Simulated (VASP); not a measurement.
# Ge2Sb2Te5 (P-3m1) in VASP: notebook

Ge2Sb2Te5 is run at these levels: revPBE+D4; tasks: single point, relaxation of cell and atoms.

Everything below comes from runs of VASP 6.6.1. Logs are shortened: lines on timing, memory, paths and dates and some standing lists are left out, and cuts for length are marked.

## 1. The cell of the first run

Symmetry: P-3m1, No. 164, trigonal system. Conventional cell: a = 4.210 Å, b = 4.210 Å, c = 16.784 Å, α = 90.00°, β = 90.00°, γ = 120.00°. Te (site symmetry 3m) has 3 Sb at 2.98 Å and 3 Te at 3.58 Å within 3.9 Å. Within 3.9 Å of Te (site symmetry 3m) lie 3 Ge at 2.94 Å and 3 Sb at 3.15 Å. Within 3.9 Å of Te (site symmetry -3m) lie 6 Ge at 2.96 Å. Within 3.9 Å of Sb (site symmetry 3m) lie 6 Te at 2.98 to 3.15 Å. Within 3.9 Å of Ge (site symmetry 3m) lie 6 Te at 2.94 to 2.96 Å.

## 2. Single point, revPBE+D4

INCAR

```
ALGO = Normal ; EDIFF = 1E-7
ENCUT = 520 ; GGA = RE
ISIF = 2 ; ISMEAR = -1
IVDW = 13 ; LASPH = True
LCHARG = False ; LREAL = False
LWAVE = False ; NBANDS = 44
NELM = 60 ; PREC = Accurate
SIGMA = 0.05
```

KPOINTS

```
k-points
0
Gamma
  7 7 2
```

POSCAR

```
Ge2Sb2Te5
1.0
    4.2100816355      0.0000000000      0.0000000000
   -2.1050408178      3.6460376484      0.0000000000
    0.0000000000      0.0000000000     16.7837120338
Te Sb Ge
5 2 2
Direct
    0.6666666667      0.3333333333      0.4216568107
    0.3333333333      0.6666666667      0.5783431893
    0.3333333333      0.6666666667      0.1993562927
    0.6666666667      0.3333333333      0.8006437073
    0.0000000000      0.0000000000      0.0000000000
    0.0000000000      0.0000000000      0.3184788505
    0.0000000000      0.0000000000      0.6815211495
    0.6666666667      0.3333333333      0.1008723649
    0.3333333333      0.6666666667      0.8991276351
```

Potentials or basis: VASP PAW PBE potentials, release 64 (Te, Sb, Ge_d).

Launch:

```bash
cat potpaw_PBE.64/Te/POTCAR potpaw_PBE.64/Sb/POTCAR potpaw_PBE.64/Ge_d/POTCAR > POTCAR
mpirun -np 1 vasp_std > vasp.out
```

OUTCAR:

```text
EDIFF = 1E-7
   ENCUT = 520
   GGA = RE
   ISIF = 2
   ISMEAR = -1
   IVDW = 13
   LASPH = True
   LREAL = False
   NELM = 60
   PREC = Accurate

 ion  position               nearest neighbor table
   1  0.667  0.333  0.422-   6 2.98   6 2.98   6 2.98   2 3.58   2 3.58   2 3.58
   2  0.333  0.667  0.578-   7 2.98   7 2.98   7 2.98   1 3.58   1 3.58   1 3.58
   3  0.333  0.667  0.199-   8 2.94   8 2.94   8 2.94   6 3.15   6 3.15   6 3.15
   4  0.667  0.333  0.801-   9 2.94   9 2.94   9 2.94   7 3.15   7 3.15   7 3.15
   5  0.000  0.000  0.000-   8 2.96   9 2.96   8 2.96   9 2.96   8 2.96   9 2.96
   6  0.000  0.000  0.318-   1 2.98   1 2.98   1 2.98   3 3.15   3 3.15   3 3.15
   7  0.000  0.000  0.682-   2 2.98   2 2.98   2 2.98   4 3.15   4 3.15   4 3.15
   8  0.667  0.333  0.101-   3 2.94   3 2.94   3 2.94   5 2.96   5 2.96   5 2.96
   9  0.333  0.667  0.899-   4 2.94   4 2.94   4 2.94   5 2.96   5 2.96   5 2.96

  LATTYP: Found a hexagonal cell.
 ALAT       =     4.2100816355
 C/A-ratio  =     3.9865526341

  Lattice vectors:

 A1 = (   4.2100816355,   0.0000000000,   0.0000000000)
 A2 = (  -2.1050408178,   3.6460376484,   0.0000000000)
 A3 = (   0.0000000000,   0.0000000000,  16.7837120338)

Analysis of symmetry for initial positions (statically):
=====================================================================
 Subroutine PRICEL returns:
 Original cell was already a primitive cell.

 Routine SETGRP: Setting up the symmetry group for a
 hexagonal supercell.

 Subroutine GETGRP returns: Found 12 space group operations
 (whereof 12 operations were pure point group operations)
 out of a pool of 24 trial point group operations.

The static configuration has the point symmetry D_3d.

Analysis of symmetry for dynamics (positions and initial velocities):
=====================================================================
 Subroutine PRICEL returns:
 Original cell was already a primitive cell.

 Routine SETGRP: Setting up the symmetry group for a
 hexagonal supercell.

 Subroutine GETGRP returns: Found 12 space group operations
 (whereof 12 operations were pure point group operations)
 out of a pool of 24 trial point group operations.

The dynamic configuration has the point symmetry D_3d.

 Subroutine INISYM returns: Found 12 space group operations
 (whereof 12 operations are pure point group operations),
 and found     1 'primitive' translations

----------------------------------------------------------------------------------------

                                     Primitive cell

  volume of cell :     257.6319

  direct lattice vectors                    reciprocal lattice vectors
     4.210081635  0.000000000  0.000000000     0.237525085  0.137135172  0.000000000
    -2.105040818  3.646037648  0.000000000     0.000000000  0.274270344  0.000000000
     0.000000000  0.000000000 16.783712034     0.000000000  0.000000000  0.059581575

  length of vectors
     4.210081635  4.210081636 16.783712034     0.274270344  0.274270344  0.059581575

  position of ions in fractional coordinates (direct lattice)
     0.666666667  0.333333333  0.421656811
     0.333333333  0.666666667  0.578343189
     0.333333333  0.666666667  0.199356293
     0.666666667  0.333333333  0.800643707
     0.000000000  0.000000000  0.000000000
     0.000000000  0.000000000  0.318478851
     0.000000000  0.000000000  0.681521149
     0.666666667  0.333333333  0.100872365
     0.333333333  0.666666667  0.899127635

  ion indices of the primitive-cell ions
   primitive index   ion index
                 1           1
                 2           2
                 3           3
                 4           4
                 5           5
                 6           6
                 7           7
                 8           8
                 9           9

----------------------------------------------------------------------------------------

 KPOINTS: k-points

Automatic generation of k-mesh.
 Grid dimensions read from file:
 generate k-points for:    7    7    2

 Generating k-lattice:

  Cartesian coordinates                     Fractional coordinates (reciprocal lattice)
     0.033932155  0.019590739  0.000000000     0.142857143 -0.000000000  0.000000000
     0.000000000  0.039181478  0.000000000     0.000000000  0.142857143  0.000000000
     0.000000000  0.000000000  0.029790788     0.000000000  0.000000000  0.500000000

  Length of vectors
     0.039181478  0.039181478  0.029790788

  Shift w.r.t. Gamma in fractional coordinates (k-lattice)
     0.000000000  0.000000000  0.000000000

 Subroutine IBZKPT returns following result:
 ===========================================

 Found     16 irreducible k-points:

 Following reciprocal coordinates:
            Coordinates               Weight
  0.000000  0.000000  0.000000      1.000000
  0.142857  0.000000  0.000000      6.000000
  0.285714  0.000000  0.000000      6.000000
  0.428571  0.000000  0.000000      6.000000
  0.142857  0.142857  0.000000      6.000000
  0.285714  0.142857  0.000000     12.000000
[... 8 lines left out ...]
  0.428571  0.142857  0.500000      6.000000
  0.285714  0.285714  0.500000      6.000000
   k-points           NKPTS =     16   k-points in BZ     NKDIM =     16   number of bands    NBANDS=     44
   number of dos      NEDOS =    301   number of ions     NIONS =      9
   total plane-waves  NPLWV = 129024
   dimension x,y,z NGX =    32 NGY =   32 NGZ =  126
   dimension x,y,z NGXF=    64 NGYF=   64 NGZF=  252
   ions per type =               5   2   2
   NGX,Y,Z   is equivalent  to a cutoff of  12.64, 12.64, 12.48 a.u.
   NGXF,Y,Z  is equivalent  to a cutoff of  25.27, 25.27, 24.96 a.u.
 SYSTEM =  unknown system
   PREC   = accura    normal or accurate (medium, high low for compatibility)
   ISTART =      0    job   : 0-new  1-cont  2-samecut
   ICHARG =      2    charge: 1-file 2-atom 10-const
   ISPIN  =      1    spin polarized calculation?
   LNONCOLLINEAR =      F non collinear calculations
   LSORBIT =      F    spin-orbit coupling
   LASPH  =      T    aspherical Exc in radial PAW
   ENCUT  =  520.0 eV  38.22 Ry    6.18 a.u.   7.83  7.83 31.21*2*pi/ulx,y,z
   NELM   =     60;   NELMIN=  2; NELMDL= -5     # of ELM steps
   EDIFF  = 0.1E-06   stopping-criterion for ELM
   LREAL  =      F    real-space projection
   EDIFFG = 0.1E-05   stopping-criterion for IOM
   NSW    =      0    number of steps for IOM
   IBRION =     -1    ionic relax: 0-MD 1-quasi-New 2-CG
   NFREE  =      0    steps in history (QN), initial steepest desc. (CG)
   ISIF   =      2    stress and relaxation
   ISYM   =      2    0-nonsym 1-usesym 2-fastsym
   POTIM  = 0.5000    time-step for ionic-motion
   TEBEG  =    0.0;   TEEND  =   0.0 temperature during run
   PSTRESS=    0.0 pullay stress
   NELECT =      68.0000    total number of electrons
   NUPDOWN=      -1.0000    fix difference up-down
   EMIN   =  10.00;   EMAX   =-10.00  energy-range for DOS
   EFERMI =   0.00;   METHOD = LEGACY
   ISMEAR =    -1;   SIGMA  =   0.05  broadening in eV -4-tet -1-fermi 0-gaus
   EFERMI_NEDOS =   21; number of points for ismear=-14 and -15
   IALGO  =     38    algorithm
   IMIX   =      4    mixing-type and parameters
     AMIX     =   0.40;   BMIX     =  1.00
     AMIX_MAG =   1.60;   BMIX_MAG =  1.00
  volume/ion in A,a.u.               =      28.63       193.18
  Fermi-wavevector in a.u.,A,eV,Ry     =   1.050134  1.984465 15.004242  1.102781
  Thomas-Fermi vector in A             =   2.185124
   LORBIT       =      0    0 simple, 1 ext, 2 COOP (PROOUT), +10 PAW based schemes
   GGA     = RE    functional components
   LHFCALC =     F    Hartree Fock is set to
   AEXX    =    0.0000 exact exchange contribution
   IVDW    =    13    specifies the selected vdW correction
   LEPSILON=     F    determine dielectric tensor
   LRPA    =     F    only Hartree local field effects (RPA)
 non-spin polarized calculation
  energy-cutoff  :      520.00
  volume of cell :      257.63
 maximum number of plane-waves:      6968
 NGX is ok and might be reduce to    32

 number of electron      68.0000003 magnetization

 Free energy of the ion-electron system (eV)
  ---------------------------------------------------
  ext. energy  EPLUGINS =         0.00000000
  ---------------------------------------------------
  free energy    TOTEN  =       -30.88977039 eV

  energy without entropy =      -30.88680663  energy(sigma->0) =      -30.88828851

 E-fermi :   7.1631     XC(G=0):  -9.6217

 val. band max:        6.9874799428   @ k =   0.0000   0.0000   0.5000
 cond. band min:       7.1745325443   @ k =   0.0000   0.0000   0.0000
 fundamental gap:      0.1870526016
 Fermi energy:         7.1630997343

 k-point     1 :       0.0000    0.0000    0.0000
  band No.  band energies     occupation
      1     -17.9928      2.00000
      2     -17.9928      2.00000
      3     -17.9917      2.00000
      4     -17.9917      2.00000
      5     -17.9862      2.00000
      6     -17.9859      2.00000
[... 36 lines left out ...]
     43       8.7769      0.00000
     44       9.8350      0.00000

 k-point     2 :       0.1429    0.0000    0.0000
  band No.  band energies     occupation
      1     -17.9934      2.00000
      2     -17.9925      2.00000
      3     -17.9922      2.00000
      4     -17.9915      2.00000
      5     -17.9861      2.00000
      6     -17.9858      2.00000
[... 36 lines left out ...]
     43       9.6245      0.00000
     44      10.0941      0.00000

 k-point     3 :       0.2857    0.0000    0.0000
  band No.  band energies     occupation
      1     -17.9950      2.00000
      2     -17.9932      2.00000
      3     -17.9923      2.00000
      4     -17.9909      2.00000
      5     -17.9865      2.00000
      6     -17.9852      2.00000
[... 600 lines left out ...]
     43      10.6123      0.00000
     44      10.8528      0.00000

 k-point    16 :       0.2857    0.2857    0.5000
  band No.  band energies     occupation
      1     -17.9950      2.00000
      2     -17.9938      2.00000
      3     -17.9929      2.00000
      4     -17.9916      2.00000
      5     -17.9854      2.00000
      6     -17.9852      2.00000
[... 36 lines left out ...]
     43      10.9289      0.00000
     44      11.8519      0.00000

------------------------ aborting loop because EDIFF is reached ----------------------------------------

  DFT-D4 for vdW energy calculation

  Edisp (eV):   -6.95460

  FORCE on cell =-STRESS in cart. coord.  units (eV):
  Direction    XX          YY          ZZ          XY          YZ          ZX
  --------------------------------------------------------------------------------------
  -------------------------------------------------------------------------------------
  Total      -0.05637    -0.05637    -0.04607     0.00000    -0.00000     0.00000
  in kB      -0.35053    -0.35053    -0.28650     0.00000    -0.00000     0.00000
  external pressure =       -0.33 kB  Pullay stress =        0.00 kB

 VOLUME and BASIS-vectors are now :
 -----------------------------------------------------------------------------
  energy-cutoff  :      520.00
  volume of cell :      257.63
      direct lattice vectors                 reciprocal lattice vectors
     4.210081635  0.000000000  0.000000000     0.237525085  0.137135172  0.000000000
    -2.105040818  3.646037648  0.000000000     0.000000000  0.274270344  0.000000000
     0.000000000  0.000000000 16.783712034     0.000000000  0.000000000  0.059581575

 POSITION                                       TOTAL-FORCE (eV/Angst)
 -----------------------------------------------------------------------------------
      2.10504      1.21535      7.07697         0.000000     -0.000000      0.016295
     -0.00000      2.43069      9.70675        -0.000000      0.000000     -0.016295
     -0.00000      2.43069      3.34594         0.000000     -0.000000      0.013090
      2.10504      1.21535     13.43777        -0.000000      0.000000     -0.013090
      0.00000      0.00000      0.00000        -0.000000      0.000000      0.000000
      0.00000      0.00000      5.34526        -0.000000      0.000000     -0.022516
      0.00000      0.00000     11.43845        -0.000000      0.000000      0.022516
      2.10504      1.21535      1.69301        -0.000000     -0.000000      0.000739
     -0.00000      2.43069     15.09070         0.000000      0.000000     -0.000739
 -----------------------------------------------------------------------------------
    total drift:                                0.000000      0.000000      0.000000

  FREE ENERGIE OF THE ION-ELECTRON SYSTEM (eV)
  ---------------------------------------------------
  free  energy   TOTEN  =       -37.8443669655 eV

  energy  without entropy=      -37.8414032119  energy(sigma->0) =      -37.84288509
```

Wall time 6 min (1 thread of AMD EPYC 7R13, shared host); peak memory 0.46 GiB.

What came out:

| Item | Value |
| --- | --- |
| Free energy | -37.8444 eV |
| Pressure | 0.0 GPa |
| Largest force | 0.023 eV/Å |
| Band gap on the k mesh | 0.04 eV |
| Dispersion energy per atom | -0.773 eV |

Forces on the atoms (eV/Å):
```
Te   0.000  0.000  0.016
Te   0.000  0.000 -0.016
Te   0.000  0.000  0.013
Te   0.000  0.000 -0.013
Te   0.000  0.000  0.000
Sb   0.000  0.000 -0.023
Sb   0.000  0.000  0.023
Ge   0.000  0.000  0.001
Ge   0.000  0.000 -0.001
```

Caveat: the smearing spreads over this small gap; the PAW data sets were made with another functional, which shifts forces and pressure a little; spin-orbit coupling is left out, which moves the levels of the heavy elements. A k mesh can miss the band edges.

## 3. Relaxation of cell and atoms, revPBE+D4

This run uses another cell than the first one, of 30.34 Å³/atom.

INCAR

```
SYSTEM = Ge2Sb2Te5
ALGO = Normal
EDIFF = 1E-6
EDIFFG = -0.01
ENCUT = 600
GGA = RE
IBRION = 2
ISIF = 3
ISMEAR = -1
IVDW = 13
LASPH = .True.
LCHARG = .False.
LREAL = .False.
LWAVE = .False.
NELM = 100
NSW = 60
PREC = Accurate
SIGMA = 0.05
```

KPOINTS

```
k-points
0
Gamma
  7 7 2
  0 0 0
```

POSCAR

```
Ge2Sb2Te5
1.0
    4.2940644248      0.0000000000      0.0000000000
   -2.1470322124      3.7187688774      0.0000000000
    0.0000000000      0.0000000000     17.1013460000
Te Sb Ge
5 2 2
Direct
    0.6666666667      0.3333333333      0.4198920000
    0.3333333333      0.6666666667      0.5801080000
    0.3333333333      0.6666666667      0.2015420000
    0.6666666667      0.3333333333      0.7984580000
    0.0000000000      0.0000000000      0.0000000000
    0.0000000000      0.0000000000      0.3200680000
    0.0000000000      0.0000000000      0.6799320000
    0.6666666667      0.3333333333      0.1028950000
    0.3333333333      0.6666666667      0.8971050000
```

Potentials or basis: VASP PAW PBE potentials, release 64 (Te, Sb, Ge_d).

Launch:

```bash
cat potpaw_PBE.64/Te/POTCAR potpaw_PBE.64/Sb/POTCAR potpaw_PBE.64/Ge_d/POTCAR > POTCAR
mpirun -np 1 vasp_std > vasp.out
```

Run time: 41 min. Hardware: 1 thread of AMD EPYC 7R13, shared host; peak memory 0.62 GiB.

The run converged. Its results:

```yaml
Free_energy: -37.8457 eV
Relaxed_volume: 28.59 Å³/atom
Relaxed_cell: a = 4.209 Å, b = 4.209 Å, c = 16.768 Å, α = 90.00°, β = 90.00°, γ = 120.00°
Space_group_after_relaxing_to_0.1_Å: P-3m1 (No. 164)
Energy_gained_by_relaxing: 13.6 meV/atom
Ionic_steps: 15
Pressure_after_relaxing: 0.0 GPa
Largest_force_after_relaxing: 0.009 eV/Å
Band_gap_on_the_k_mesh: 0.03 eV
Dispersion_energy_per_atom: -0.774 eV
```

Forces on the atoms (eV/Å):
```
Te   0.000  0.000 -0.005
Te   0.000  0.000  0.005
Te   0.000  0.000 -0.008
Te   0.000  0.000  0.008
Te   0.000  0.000  0.000
Sb   0.000  0.000  0.001
Sb   0.000  0.000 -0.001
Ge   0.000  0.000 -0.009
Ge   0.000  0.000  0.009
```

Step by step:
```
step  energy change (eV)  largest force (eV/Å)  pressure (GPa)  volume (Å³)
   1              0.0000                0.1697           -1.76       273.09
   2             -0.0994                0.2768           -0.14       260.10
   3             -0.0997                0.2905           -0.03       259.58
   4             -0.1112                0.1678            0.05       258.31
   5             -0.1150                0.1401            0.15       257.22
   6             -0.1151                0.1413            0.19       257.04
   7             -0.1186                0.0847           -0.14       258.18
   8             -0.1188                0.0787           -0.28       258.58
   9             -0.1210                0.0469           -0.15       258.05
  10             -0.1218                0.0332           -0.04       257.46
  11             -0.1218                0.0345           -0.05       257.49
  12             -0.1220                0.0245            0.03       257.25
  13             -0.1220                0.0226            0.03       257.21
  14             -0.1220                0.0201            0.05       257.13
  15             -0.1221                0.0092           -0.02       257.27
```

Final structure:
```xyz
9
Lattice="4.2091 0.0000 0.0000 -2.1045 3.6452 0.0000 0.0000 0.0000 16.7684" Properties=species:S:1:pos:R:3 pbc="T T T"
Te    2.1045    1.2151    7.0801
Te    0.0000    2.4301    9.6883
Te    0.0000    2.4301    3.3512
Te    2.1045    1.2151   13.4172
Te    0.0000    0.0000    0.0000
Sb    0.0000    0.0000    5.3460
Sb    0.0000    0.0000   11.4224
Ge    2.1045    1.2151    1.6966
Ge    0.0000    2.4301   15.0718
```

Levels at points of the mesh, in eV from the valence-band top:
| k point | band 32 | band 33 | band 34 | band 35 | band 36 | band 37 |
| --- | --- | --- | --- | --- | --- | --- |
| (0.00, 0.00, 0.00) | -1.16 | -0.91 | 0.00 | 0.03 | 0.03 | 0.22 |
| (0.00, 0.00, 0.50) | -1.51 | -0.74 | -0.19 | 0.27 | 0.27 | 0.38 |

Caveat: the smearing spreads over this small gap; the PAW data sets were made with another functional, which shifts forces and pressure a little; spin-orbit coupling is left out, which moves the levels of the heavy elements.

The gap in the log of VASP goes by the Fermi energy; the results here count the filled bands.